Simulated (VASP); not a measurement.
# Al2GaN3 (Cm) in VASP: relaxation of cell and atoms with PBEsol

Aim: the relaxation of cell and atoms of Al2GaN3 with PBEsol.

Program: VASP 6.6.1. These are calculated values, not measurements. Logs are shortened: lines on timing, memory, paths and dates and some standing lists are left out, and cuts for length are marked.

## (1) The cell of the first run

It takes space group Cm (No. 8, monoclinic). Conventional cell: a = 11.479 Å, b = 3.132 Å, c = 7.414 Å, α = 90.00°, β = 104.82°, γ = 90.00°. Within 2.5 Å of Al (site symmetry m) lie 4 N at 1.88 to 1.91 Å. Al (site symmetry m) has 4 N at 1.89 to 1.90 Å within 2.5 Å. Al (site symmetry m) has 4 N at 1.90 to 1.91 Å within 2.5 Å. Al (site symmetry m) has 4 N at 1.90 Å within 2.5 Å. Ga (site symmetry m) has 4 N at 1.93 to 1.96 Å within 2.6 Å. Within 2.6 Å of Ga (site symmetry m) lie 4 N at 1.93 to 1.96 Å. Within 2.5 Å of N (site symmetry m) lie 3 Al at 1.90 Å and 1 Ga at 1.96 Å. Within 2.5 Å of N (site symmetry m) lie 3 Al at 1.89 to 1.90 Å and 1 Ga at 1.96 Å.

## (2) Relaxation of cell and atoms, PBEsol

Contents of INCAR:

```
SYSTEM = Al2GaN3
ALGO = Normal
EDIFF = 1E-6
EDIFFG = -0.005
ENCUT = 600
GGA = PS
IBRION = 2
ISIF = 3
ISMEAR = 0
KPAR = 4
LASPH = .True.
LCHARG = .False.
LREAL = .False.
LWAVE = .False.
NELM = 80
NSW = 100
PREC = Accurate
SIGMA = 0.02
```

Contents of KPOINTS:

```
k-points
0
Gamma
  8 8 4
  0 0 0
```

Contents of POSCAR:

```
Al2GaN3
1.0
    5.7394230340     -1.5660793800      0.0000000000
    5.7394230340      1.5660793800      0.0000000000
   -1.8961006863      0.0000000000      7.1678385998
Al Ga N
4 2 6
Direct
    0.9440972300      0.9440972300      0.3892893100
    0.8889286400      0.8889286400      0.7766388100
    0.2229334800      0.2229334800      0.4444025000
    0.5540633900      0.5540633900      0.1133144200
    0.2773526900      0.2773526900      0.0578216000
    0.6095714000      0.6095714000      0.7216491900
    0.1474265000      0.1474265000      0.1851942100
    0.4813449300      0.4813449300      0.8528668400
    0.8182437600      0.8182437600      0.5148964600
    0.7647922800      0.7647922800      0.9012468200
    0.0950408400      0.0950408400      0.5636891900
    0.4315698600      0.4315698600      0.2437916400
```

Potentials or basis: VASP PAW PBE potentials, release 64 (Al, Ga_d, N).

The run is started by

```console
$ cat potpaw_PBE.64/Al/POTCAR potpaw_PBE.64/Ga_d/POTCAR potpaw_PBE.64/N/POTCAR > POTCAR
$ mpirun -np 4 vasp_std > vasp.out
```

OUTCAR:

```text
SYSTEM = Al2GaN3
   EDIFF = 1E-6
   EDIFFG = -0.005
   ENCUT = 600
   GGA = PS
   IBRION = 2
   ISIF = 3
   ISMEAR = 0
   LASPH = .True.
   LREAL = .False.
   NELM = 80
   NSW = 100
   PREC = Accurate

 ion  position               nearest neighbor table
   1  0.944  0.944  0.389-  11 1.88  12 1.89  12 1.89   9 1.91   4 3.09   4 3.09   2 3.10   3 3.10
                             3 3.10   6 3.12   6 3.12   3 3.12   5 3.12   5 3.12
   2  0.889  0.889  0.777-  10 1.89   8 1.89   8 1.89   9 1.90   6 3.09   6 3.09   1 3.10   3 3.12
                             3 3.12   6 3.13   5 3.13   5 3.13   4 3.14   4 3.14
   3  0.223  0.223  0.444-   7 1.90  11 1.90   9 1.91   9 1.91   5 3.09   1 3.10   1 3.10   6 3.12
                             6 3.12   1 3.12   2 3.12   2 3.12   4 3.13   4 3.13
   4  0.554  0.554  0.113-   7 1.90   7 1.90   8 1.90  12 1.90   1 3.09   1 3.09   5 3.10   5 3.12
                             5 3.12   6 3.13   3 3.13   3 3.13   2 3.14   2 3.14
   5  0.277  0.277  0.058-  10 1.93  10 1.93  12 1.95   7 1.96   3 3.09   4 3.10   4 3.12   4 3.12
                             1 3.12   1 3.12   2 3.13   2 3.13
   6  0.610  0.610  0.722-  10 1.93  11 1.94  11 1.94   8 1.96   2 3.09   2 3.09   1 3.12   1 3.12
                             3 3.12   3 3.12   2 3.13   4 3.13
   7  0.147  0.147  0.185-   3 1.90   4 1.90   4 1.90   5 1.96
   8  0.481  0.481  0.853-   2 1.89   2 1.89   4 1.90   6 1.96
   9  0.818  0.818  0.515-   2 1.90   3 1.91   3 1.91   1 1.91
  10  0.765  0.765  0.901-   2 1.89   6 1.93   5 1.93   5 1.93
  11  0.095  0.095  0.564-   1 1.88   3 1.90   6 1.94   6 1.94
  12  0.432  0.432  0.244-   1 1.89   1 1.89   4 1.90   5 1.95

  LATTYP: Found a base centered monoclinic cell.
 ALAT       =    11.4788460680
 B/A-ratio  =     0.2728635563
 C/A-ratio  =     0.6459172955
 COS(beta)  =    -0.2557326917

  Lattice vectors:

 A1 = (   5.7394230340,  -1.5660793800,   0.0000000000)
 A2 = (   5.7394230340,   1.5660793800,   0.0000000000)
 A3 = (  -1.8961006863,   0.0000000000,   7.1678385998)

Analysis of symmetry for initial positions (statically):
=====================================================================
 Subroutine PRICEL returns:
 Original cell was already a primitive cell.

 Routine SETGRP: Setting up the symmetry group for a
 base centered monoclinic supercell.

 Subroutine GETGRP returns: Found  2 space group operations
 (whereof  2 operations were pure point group operations)
 out of a pool of  4 trial point group operations.

The static configuration has the point symmetry C_1h.

Analysis of symmetry for dynamics (positions and initial velocities):
=====================================================================
 Subroutine PRICEL returns:
 Original cell was already a primitive cell.

 Routine SETGRP: Setting up the symmetry group for a
 base centered monoclinic supercell.

 Subroutine GETGRP returns: Found  2 space group operations
 (whereof  2 operations were pure point group operations)
 out of a pool of  4 trial point group operations.

The dynamic configuration has the point symmetry C_1h.

 Subroutine INISYM returns: Found  2 space group operations
 (whereof  2 operations are pure point group operations),
 and found     1 'primitive' translations

----------------------------------------------------------------------------------------

                                     Primitive cell

  volume of cell :     128.8547

  direct lattice vectors                    reciprocal lattice vectors
     5.739423034 -1.566079380  0.000000000     0.087116771 -0.319268618  0.023044906
     5.739423034  1.566079380  0.000000000     0.087116771  0.319268618  0.023044906
    -1.896100686  0.000000000  7.167838600     0.000000000  0.000000000  0.139512070

  length of vectors
     5.949250490  5.949250490  7.414385208     0.331742144  0.331742144  0.139512070

  position of ions in fractional coordinates (direct lattice)
     0.944097230  0.944097230  0.389289310
     0.888928640  0.888928640  0.776638810
     0.222933480  0.222933480  0.444402500
     0.554063390  0.554063390  0.113314420
     0.277352690  0.277352690  0.057821600
     0.609571400  0.609571400  0.721649190
     0.147426500  0.147426500  0.185194210
     0.481344930  0.481344930  0.852866840
     0.818243760  0.818243760  0.514896460
     0.764792280  0.764792280  0.901246820
     0.095040840  0.095040840  0.563689190
     0.431569860  0.431569860  0.243791640

  ion indices of the primitive-cell ions
   primitive index   ion index
                 1           1
[... 31 lines left out ...]
     0.000000000  0.000000000  0.000000000

 Subroutine IBZKPT returns following result:
 ===========================================

 Found     78 irreducible k-points:

 Following reciprocal coordinates:
            Coordinates               Weight
  0.000000  0.000000  0.000000      1.000000
  0.125000  0.000000  0.000000      4.000000
  0.250000  0.000000  0.000000      4.000000
  0.375000 -0.000000  0.000000      4.000000
  0.500000  0.000000  0.000000      2.000000
  0.125000  0.125000  0.000000      2.000000
[... 16 lines left out ...]
  0.125000  0.000000  0.250000      4.000000
  0.250000  0.000000  0.250000      4.000000
 [... further k-points ...]
   k-points           NKPTS =     78   k-points in BZ     NKDIM =     78   number of bands    NBANDS=     41
   number of dos      NEDOS =    301   number of ions     NIONS =     12
   total plane-waves  NPLWV = 138240
   dimension x,y,z NGX =    48 NGY =   48 NGZ =   60
   dimension x,y,z NGXF=    96 NGYF=   96 NGZF=  120
   ions per type =               4   2   6
   NGX,Y,Z   is equivalent  to a cutoff of  13.41, 13.41, 13.45 a.u.
   NGXF,Y,Z  is equivalent  to a cutoff of  26.83, 26.83, 26.91 a.u.
 SYSTEM =  Al2GaN3
   PREC   = accura    normal or accurate (medium, high low for compatibility)
   ISTART =      0    job   : 0-new  1-cont  2-samecut
   ICHARG =      2    charge: 1-file 2-atom 10-const
   ISPIN  =      1    spin polarized calculation?
   LNONCOLLINEAR =      F non collinear calculations
   LSORBIT =      F    spin-orbit coupling
   LASPH  =      T    aspherical Exc in radial PAW
   ENCUT  =  600.0 eV  44.10 Ry    6.64 a.u.  11.88 11.88 14.81*2*pi/ulx,y,z
   NELM   =     80;   NELMIN=  2; NELMDL= -5     # of ELM steps
   EDIFF  = 0.1E-05   stopping-criterion for ELM
   LREAL  =      F    real-space projection
   EDIFFG = -.5E-02   stopping-criterion for IOM
   NSW    =    100    number of steps for IOM
   IBRION =      2    ionic relax: 0-MD 1-quasi-New 2-CG
   NFREE  =      1    steps in history (QN), initial steepest desc. (CG)
   ISIF   =      3    stress and relaxation
   ISYM   =      2    0-nonsym 1-usesym 2-fastsym
   POTIM  = 0.5000    time-step for ionic-motion
   TEBEG  =    0.0;   TEEND  =   0.0 temperature during run
   PSTRESS=    0.0 pullay stress
   NELECT =      68.0000    total number of electrons
   NUPDOWN=      -1.0000    fix difference up-down
   EMIN   =  10.00;   EMAX   =-10.00  energy-range for DOS
   EFERMI =   0.00;   METHOD = LEGACY
   ISMEAR =     0;   SIGMA  =   0.02  broadening in eV -4-tet -1-fermi 0-gaus
   EFERMI_NEDOS =   21; number of points for ismear=-14 and -15
   IALGO  =     38    algorithm
   IMIX   =      4    mixing-type and parameters
     AMIX     =   0.40;   BMIX     =  1.00
     AMIX_MAG =   1.60;   BMIX_MAG =  1.00
  volume/ion in A,a.u.               =      10.74        72.46
  Fermi-wavevector in a.u.,A,eV,Ry     =   1.322953  2.500019 23.812978  1.750204
  Thomas-Fermi vector in A             =   2.452596
   LORBIT       =      0    0 simple, 1 ext, 2 COOP (PROOUT), +10 PAW based schemes
   GGA     = PS    functional components
   LHFCALC =     F    Hartree Fock is set to
   AEXX    =    0.0000 exact exchange contribution
   IVDW    =     0    specifies the selected vdW correction
   LEPSILON=     F    determine dielectric tensor
   LRPA    =     F    only Hartree local field effects (RPA)
 conjugate gradient relaxation of ions
 non-spin polarized calculation
 Gauss-broadening in eV      SIGMA  =   0.02
  energy-cutoff  :      600.00
  volume of cell :      128.85
 maximum number of plane-waves:      4328
   NGX = 23   NGY = 23   NGZ = 29

--------------------------------------- Ionic step        1  -------------------------------------------

 number of electron      67.9999999 magnetization

 Free energy of the ion-electron system (eV)
  ---------------------------------------------------
  ext. energy  EPLUGINS =         0.00000000
  ---------------------------------------------------
  free energy    TOTEN  =       -88.82963170 eV

  energy without entropy =      -88.82963170  energy(sigma->0) =      -88.82963170

------------------------ aborting loop because EDIFF is reached ----------------------------------------

  FORCE on cell =-STRESS in cart. coord.  units (eV):
  Direction    XX          YY          ZZ          XY          YZ          ZX
  --------------------------------------------------------------------------------------
  -------------------------------------------------------------------------------------
  Total        0.2848635      0.3236698      0.2956438      0.0000000      0.0000000      0.0246765
  in kB        3.5419891      4.0245062      3.6760306      0.0000000      0.0000000      0.3068269
  external PRESSURE =       3.7475086 kB  Pullay stress =       0.0000000 kB
[... 119 lines left out ...]
  FREE ENERGIE OF THE ION-ELECTRON SYSTEM (eV)
  ---------------------------------------------------
  free  energy   TOTEN  =       -88.8320172558 eV

  energy  without entropy=      -88.8320172558  energy(sigma->0) =      -88.83201726

[... ionic steps 4 to 8 ...]

--------------------------------------- Ionic step        9  -------------------------------------------

 number of electron      67.9999996 magnetization

------------------------ aborting loop because EDIFF is reached ----------------------------------------
[... 87 lines left out ...]
--------------------------------------- Ionic step       11  -------------------------------------------

 number of electron      67.9999996 magnetization

 Free energy of the ion-electron system (eV)
  ---------------------------------------------------
  ext. energy  EPLUGINS =         0.00000000
  ---------------------------------------------------
  free energy    TOTEN  =       -88.83235383 eV

  energy without entropy =      -88.83235383  energy(sigma->0) =      -88.83235383

 E-fermi :   5.8305     XC(G=0): -11.3966

 val. band max:        5.7456680255   @ k =   0.0000   0.0000   0.0000
 cond. band min:       9.0297142252   @ k =   0.0000   0.0000   0.0000
 fundamental gap:      3.2840461997
 Fermi energy:         5.8305136647

 k-point     1 :       0.0000    0.0000    0.0000
  band No.  band energies     occupation
      1      -9.7083      2.00000
      2      -8.7484      2.00000
      3      -8.4271      2.00000
      4      -8.2177      2.00000
      5      -8.0520      2.00000
      6      -7.6263      2.00000
[... 1045 lines left out ...]
     40      12.9400      0.00000
     41      13.4586      0.00000

 [... further k-points ...]
[... 5 lines left out ...]
  --------------------------------------------------------------------------------------
  -------------------------------------------------------------------------------------
  Total       -0.0027907      0.0031242      0.0022447      0.0000000      0.0000000      0.0017258
  in kB       -0.0346363      0.0387763      0.0278606      0.0000000      0.0000000      0.0214193
  external PRESSURE =       0.0106668 kB  Pullay stress =       0.0000000 kB
[... 27 lines left out ...]
  FREE ENERGIE OF THE ION-ELECTRON SYSTEM (eV)
  ---------------------------------------------------
  free  energy   TOTEN  =       -88.8323538301 eV

  energy  without entropy=      -88.8323538301  energy(sigma->0) =      -88.83235383

 reached required accuracy - stopping structural energy minimisation
```

Wall time 28 min (4 MPI ranks of Oxide Virtual Turin-like, shared host); peak memory 0.67 GiB.

Results:

```
Free energy                           : -88.8324 eV
Relaxed volume                        : 10.76 Å³/atom
Relaxed cell                          : a = 5.951 Å, b = 5.951 Å, c = 7.419 Å, α = 104.26°, β = 104.26°, γ = 30.54°
Space group after relaxing (to 0.1 Å) : Cm (No. 8)
Energy gained by relaxing             : 0.2 meV/atom
Ionic steps                           : 11
Pressure after relaxing               : 0.0 GPa
Largest force after relaxing          : 0.003 eV/Å
Band gap on the k mesh                : 3.28 eV
```

Forces in eV/Å, atoms in the order of the input:
```
Al   0.001  0.000  0.001
Al  -0.003  0.000  0.000
Al   0.001  0.000 -0.001
Al   0.000  0.000  0.002
Ga  -0.001  0.000 -0.001
Ga   0.000  0.000  0.001
N    0.001  0.000  0.000
N    0.002  0.000 -0.001
N    0.001  0.000 -0.001
N   -0.001  0.000  0.000
N    0.002  0.000  0.001
N   -0.003  0.000 -0.001
```

The path:
```csv
step,energy change (eV),largest force (eV/Å),pressure (GPa),volume (Å³)
1,0.0000,0.1797,0.37,128.85
2,-0.0021,0.0733,-0.37,129.32
3,-0.0024,0.0496,-0.15,129.20
4,-0.0027,0.0174,0.06,129.06
5,-0.0027,0.0163,0.00,129.08
6,-0.0027,0.0164,0.02,129.07
7,-0.0027,0.0071,-0.02,129.08
8,-0.0027,0.0067,0.00,129.08
9,-0.0027,0.0050,0.01,129.09
10,-0.0027,0.0052,0.00,129.09
11,-0.0027,0.0030,0.00,129.09
```

Final structure:
```xyz
12
Lattice="5.7410 -1.5674 0.0009 5.7410 1.5674 0.0009 -1.8955 0.0000 7.1726" Properties=species:S:1:pos:R:3 pbc="T T T"
Al   10.1035    0.0000    2.7935
Al    8.7348    0.0000    5.5726
Al    1.7190    0.0000    3.1888
Al    6.1478    0.0000    0.8115
Ga    3.0728    0.0000    0.4134
Ga    5.6321    0.0000    5.1784
N     1.3447    0.0000    1.3270
N     3.9147    0.0000    6.1151
N     8.4195    0.0000    3.6959
N     7.0674    0.0000    6.4694
N     0.0233    0.0000    4.0515
N     4.4883    0.0000    1.7434
```

Caveat: the PAW data sets were made with another functional, which shifts forces and pressure a little.
